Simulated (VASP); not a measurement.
# Zr4InAs3 (I4/mmm) in VASP: single point with PBE

Aim: the single point of Zr4InAs3 with PBE.

Everything below comes from runs of VASP 6.6.1. Logs are shortened: lines on timing, memory, paths and dates and some standing lists are left out, and cuts for length are marked.

### 1 The cell of the first run

It takes space group I4/mmm (No. 139, tetragonal). The conventional cell has a = 5.554 Å, b = 5.554 Å, c = 11.066 Å, α = 90.00°, β = 90.00°, γ = 90.00°. Zr (site symmetry mmm) has 4 As at 2.77 to 2.78 Å and 2 In at 2.78 Å within 3.6 Å. Within 3.5 Å of Zr (site symmetry 4mm) lie 5 As at 2.62 to 2.78 Å and 1 In at 2.91 Å. Within 3.7 Å of In (site symmetry 4/mmm) lie 6 Zr at 2.78 to 2.91 Å. As (site symmetry -4m2) has 6 Zr at 2.77 to 2.78 Å within 3.6 Å. Within 3.5 Å of As (site symmetry 4/mmm) lie 6 Zr at 2.62 to 2.78 Å.

The cell was generated, and may not be a known phase.

### 2 Single point, PBE

Contents of INCAR:

```
SYSTEM = Zr4InAs3
PREC = Accurate
ENCUT = 500
EDIFF = 1E-6
ISMEAR = 0
SIGMA = 0.1
LREAL = .FALSE.
LASPH = .TRUE.
NELM = 120
ALGO = Normal
ISIF = 2
LWAVE = .FALSE.
LCHARG = .FALSE.
GGA = PE
NBANDS = 48
GGA_COMPAT = .FALSE.
```

Contents of KPOINTS:

```
regular mesh
0
G
  4 4 4
  0 0 0
```

Contents of POSCAR:

```
Zr4InAs3
1.0
   -2.7772321390      2.7772321390      5.5331953636
    2.7772321390     -2.7772321390      5.5331953636
    2.7772321390      2.7772321390     -5.5331953636
Zr In As
4 1 3
Direct
    0.0000000000      0.5000000000      0.5000000000
    0.2628056878      0.2628056878      0.0000000000
    0.5000000000      0.0000000000      0.5000000000
    0.7371943122      0.7371943122      0.0000000000
    0.0000000000      0.0000000000      0.0000000000
    0.2500000000      0.7500000000      0.5000000000
    0.5000000000      0.5000000000      0.0000000000
    0.7500000000      0.2500000000      0.5000000000
```

Potentials or basis: VASP PAW PBE potentials, release 64 (Zr_sv, In_d, As).

Command:

```console
> cat potpaw_PBE.64/Zr_sv/POTCAR potpaw_PBE.64/In_d/POTCAR potpaw_PBE.64/As/POTCAR > POTCAR
> mpirun -np 1 vasp_std > vasp.out
```

OUTCAR:

```text
SYSTEM = Zr4InAs3
   PREC = Accurate
   ENCUT = 500
   EDIFF = 1E-6
   ISMEAR = 0
   LREAL = .FALSE.
   LASPH = .TRUE.
   NELM = 120
   ISIF = 2
   GGA = PE

 ion  position               nearest neighbor table
   1  0.000  0.500  0.500-   6 2.77   8 2.77   7 2.78   5 2.78   5 2.78   7 2.78   4 3.82   4 3.82
                             2 3.82   2 3.82
   2  0.263  0.263  0.000-   7 2.62   6 2.78   8 2.78   6 2.78   8 2.78   5 2.91   1 3.82   3 3.82
                             1 3.82   3 3.82
   3  0.500  0.000  0.500-   6 2.77   8 2.77   7 2.78   5 2.78   7 2.78   5 2.78   4 3.82   2 3.82
                             4 3.82   2 3.82
   4  0.737  0.737  0.000-   7 2.62   8 2.78   6 2.78   6 2.78   8 2.78   5 2.91   1 3.82   3 3.82
                             3 3.82   1 3.82
   5  0.000  0.000  0.000-   1 2.78   3 2.78   1 2.78   3 2.78   2 2.91   4 2.91
   6  0.250  0.750  0.500-   1 2.77   3 2.77   2 2.78   4 2.78   2 2.78   4 2.78
   7  0.500  0.500  0.000-   2 2.62   4 2.62   3 2.78   1 2.78   3 2.78   1 2.78
   8  0.750  0.250  0.500-   1 2.77   3 2.77   2 2.78   4 2.78   2 2.78   4 2.78

  LATTYP: Found a body centered tetragonal cell.
 ALAT       =     5.5544642780
 C/A-ratio  =     1.9923416865

  Lattice vectors:

 A1 = (  -2.7772321390,   2.7772321390,   5.5331953636)
 A2 = (   2.7772321390,  -2.7772321390,   5.5331953636)
 A3 = (   2.7772321390,   2.7772321390,  -5.5331953636)

Analysis of symmetry for initial positions (statically):
=====================================================================
 Subroutine PRICEL returns:
 Original cell was already a primitive cell.

 Routine SETGRP: Setting up the symmetry group for a
 body centered tetragonal supercell.

 Subroutine GETGRP returns: Found 16 space group operations
 (whereof 16 operations were pure point group operations)
 out of a pool of 16 trial point group operations.

The static configuration has the point symmetry D_4h.

Analysis of symmetry for dynamics (positions and initial velocities):
=====================================================================
 Subroutine PRICEL returns:
 Original cell was already a primitive cell.

 Routine SETGRP: Setting up the symmetry group for a
 body centered tetragonal supercell.

 Subroutine GETGRP returns: Found 16 space group operations
 (whereof 16 operations were pure point group operations)
 out of a pool of 16 trial point group operations.

The dynamic configuration has the point symmetry D_4h.

 Subroutine INISYM returns: Found 16 space group operations
 (whereof 16 operations are pure point group operations),
[... 102 lines left out ...]
   ISIF   =      2    stress and relaxation
   ISYM   =      2    0-nonsym 1-usesym 2-fastsym
   POTIM  = 0.5000    time-step for ionic-motion
   TEBEG  =    0.0;   TEEND  =   0.0 temperature during run
   PSTRESS=    0.0 pullay stress
   NELECT =      76.0000    total number of electrons
   NUPDOWN=      -1.0000    fix difference up-down
   EMIN   =  10.00;   EMAX   =-10.00  energy-range for DOS
   EFERMI =   0.00;   METHOD = LEGACY
   ISMEAR =     0;   SIGMA  =   0.10  broadening in eV -4-tet -1-fermi 0-gaus
   EFERMI_NEDOS =   21; number of points for ismear=-14 and -15
   IALGO  =     38    algorithm
   IMIX   =      4    mixing-type and parameters
     AMIX     =   0.40;   BMIX     =  1.00
     AMIX_MAG =   1.60;   BMIX_MAG =  1.00
  volume/ion in A,a.u.               =      21.34       144.00
  Fermi-wavevector in a.u.,A,eV,Ry     =   1.250046  2.362244 21.260659  1.562614
  Thomas-Fermi vector in A             =   2.384058
   LORBIT       =      0    0 simple, 1 ext, 2 COOP (PROOUT), +10 PAW based schemes
   GGA     = PE    functional components
   LHFCALC =     F    Hartree Fock is set to
   AEXX    =    0.0000 exact exchange contribution
   IVDW    =     0    specifies the selected vdW correction
   LEPSILON=     F    determine dielectric tensor
   LRPA    =     F    only Hartree local field effects (RPA)
 non-spin polarized calculation
 Gauss-broadening in eV      SIGMA  =   0.10
  energy-cutoff  :      500.00
  volume of cell :      170.71
 maximum number of plane-waves:      4400
 NGX is ok and might be reduce to    50
   NGX = 25   NGY = 25   NGZ = 25

 number of electron      75.9999995 magnetization

 Free energy of the ion-electron system (eV)
  ---------------------------------------------------
  ext. energy  EPLUGINS =         0.00000000
  ---------------------------------------------------
  free energy    TOTEN  =       -57.13476506 eV

  energy without entropy =      -57.09516240  energy(sigma->0) =      -57.11496373

 E-fermi :   8.5593     XC(G=0): -10.9065

 val. band max:        8.5218171576   @ k =   0.2500  -0.0000   0.0000
 cond. band min:       8.5743032848   @ k =   0.5000   0.2500   0.0000
 fundamental gap:      0.0524861272
 Fermi energy:         8.5592608374

 k-point     1 :       0.0000    0.0000    0.0000
  band No.  band energies     occupation
      1     -41.2527      2.00000
      2     -41.2454      2.00000
      3     -40.8951      2.00000
      4     -40.8881      2.00000
      5     -19.3420      2.00000
      6     -19.3420      2.00000
[... 652 lines left out ...]
     47      10.6997      0.00000
     48      10.7560      0.00000

------------------------ aborting loop because EDIFF is reached ----------------------------------------

  FORCE on cell =-STRESS in cart. coord.  units (eV):
  Direction    XX          YY          ZZ          XY          YZ          ZX
  --------------------------------------------------------------------------------------
  -------------------------------------------------------------------------------------
  Total        0.6755100      0.6755100      0.7193203      0.0000000      0.0000000     -0.0000000
  in kB        6.3398940      6.3398940      6.7510690      0.0000000      0.0000000     -0.0000000
  external PRESSURE =       6.4769523 kB  Pullay stress =       0.0000000 kB

 VOLUME and BASIS-vectors are now :
 -----------------------------------------------------------------------------
  energy-cutoff  :      500.00
  volume of cell :      170.71
      direct lattice vectors                 reciprocal lattice vectors
    -2.777232139  2.777232139  5.533195364     0.000000000  0.180035364  0.090363699
     2.777232139 -2.777232139  5.533195364     0.180035364  0.000000000  0.090363699
     2.777232139  2.777232139 -5.533195364     0.180035364  0.180035364  0.000000000

 POSITION                                       TOTAL-FORCE (eV/Angst)
 -----------------------------------------------------------------------------------
      2.77723      0.00000      0.00000         0.000000      0.000000      0.000000
      0.00000      0.00000      2.90831        -0.000000     -0.000000      0.078867
      0.00000      2.77723      0.00000         0.000000      0.000000      0.000000
      0.00000      0.00000      8.15808        -0.000000     -0.000000     -0.078867
      0.00000      0.00000      0.00000         0.000000      0.000000      0.000000
      2.77723      0.00000      2.76660         0.000000      0.000000      0.000000
      0.00000      0.00000      5.53320         0.000000      0.000000      0.000000
      0.00000      2.77723      2.76660         0.000000      0.000000      0.000000
 -----------------------------------------------------------------------------------
    total drift:                                0.000000      0.000000     -0.000000

  FREE ENERGIE OF THE ION-ELECTRON SYSTEM (eV)
  ---------------------------------------------------
  free  energy   TOTEN  =       -57.1347650646 eV

  energy  without entropy=      -57.0951624022  energy(sigma->0) =      -57.11496373
```

It took 2.6 min on 1 thread of Intel Xeon (Emerald Rapids), shared host; peak memory 0.39 GiB.

Results:

* Free energy: -57.1348 eV
* Pressure: 0.6 GPa
* Largest force: 0.079 eV/Å
* Band gap on the k mesh: zero (bands 38 and 39 overlap by 1.55 eV)

Forces on the atoms (eV/Å):
```
Zr   0.000  0.000  0.000
Zr   0.000  0.000  0.079
Zr   0.000  0.000  0.000
Zr   0.000  0.000 -0.079
In   0.000  0.000  0.000
As   0.000  0.000  0.000
As   0.000  0.000  0.000
As   0.000  0.000  0.000
```

Levels at points of the mesh, in eV from the Fermi level:
| k point | band 36 | band 37 | band 38 | band 39 | band 40 | band 41 |
| --- | --- | --- | --- | --- | --- | --- |
| (0.00, 0.00, 0.00) | -0.46 | -0.46 | -0.22 | 0.29 | 0.39 | 0.94 |
| (0.50, 0.00, 0.00) | -1.73 | -1.39 | -0.13 | 0.34 | 1.06 | 1.11 |
| (0.50, 0.50, 0.00) | -2.10 | -1.78 | 0.73 | 0.92 | 1.47 | 1.52 |
| (0.50, 0.50, 0.50) | -1.74 | -1.50 | -1.05 | 0.21 | 0.49 | 0.49 |

Caveat: spin-orbit coupling is left out, which moves the levels of the heavy elements.

The gap in the log of VASP goes by the Fermi energy; the results here count the filled bands.